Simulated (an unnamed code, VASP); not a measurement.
Two plane-wave programs on Hg

The input INCAR:

```
SYSTEM = Hg
PREC = Accurate ; ENCUT = 550
EDIFF = 1E-7 ; ISMEAR = -1
SIGMA = 0.1 ; LREAL = .False.
LASPH = .True. ; NELM = 120
ALGO = Normal ; ISIF = 3
LWAVE = .False. ; LCHARG = .False.
GGA = RE ; IBRION = 2
NSW = 80 ; EDIFFG = -0.01
GGA_COMPAT = .False. ; NELMIN = 4
```

The input KPOINTS:

```
Automatic mesh
0
Gamma
  11 11 11
  0 0 0
```

POSCAR

```
Hg
1.0
    2.9208326038      0.0000000000      0.0000000000
    0.0000000000      2.9208326038      0.0000000000
    0.0000000000      0.0000000000      2.9208326038
Hg
1
Direct
    0.0000000000      0.0000000000      0.0000000000
```

Input for the unnamed code:

```yaml
crystal:
  lattice:
    - [2.9208326038, 0.0, 0.0]
    - [0.0, 2.9208326038, 0.0]
    - [0.0, 0.0, 2.9208326038]
  atoms:
    - { symbol: Hg, position: [0.0, 0.0, 0.0] }
hamiltonian:
  xc: revpbe
  pseudopotentials:
    kind: paw
    paw:
      Hg: "pseudopotentials/Hg.paw"
basis:
  ecutwfc: 420
  fft_grid_basis: typed
kpoints:
  mp_grid: { grid: [11, 11, 11], shift: [0, 0, 0] }
magnetization:
  spin_polarized: false
scf:
  occupations: { method: fermi_dirac, width: 0.1 }
relax:
  max_steps: 60
  f_tol: 0.01
  cell: {}
```

Alike in both runs: task relaxation of cell and atoms; functional revPBE; k mesh 11 × 11 × 11; occupations fermi-dirac, width 0.1 eV; no spin polarisation.

|  | VASP | unnamed code |
| --- | --- | --- |
| version | VASP 6.6.1 | unnamed code |
| potentials or method | VASP PAW PBE potentials, release 64 (Hg_sv_GW) | plane waves (420 eV) with PAW, scalar-relativistic |
| plane-wave cutoff (eV) | 550 | 420 |
| valence electrons in the cell | 20 | 20 |

|  | VASP | unnamed code | unnamed code less VASP |
| --- | --- | --- | --- |
| relaxed volume (Å³/atom) | 30.23 | 117.86 | +87.629 |
| relaxed length of the cell vector where the two differ most in proportion (Å) | 3.115 | 4.903 | +1.7878 |

VASP's potentials were made for PBE, not for revPBE. One of these differences is far larger than is usual between the two programs; its cause wasn't traced.

Neither program's run includes spin-orbit coupling. Noted on VASP's run: the volume moved by over 15 %.

Cost of the runs:

- unnamed code: 29 s of wall time on 2 threads of an Arm Neoverse V2.

Each time is that of a single run on a shared host, so it is rough. The unnamed code's time covers its whole relaxation, of 33 steps. The unnamed code was a development build. These times show the scale of the cost.
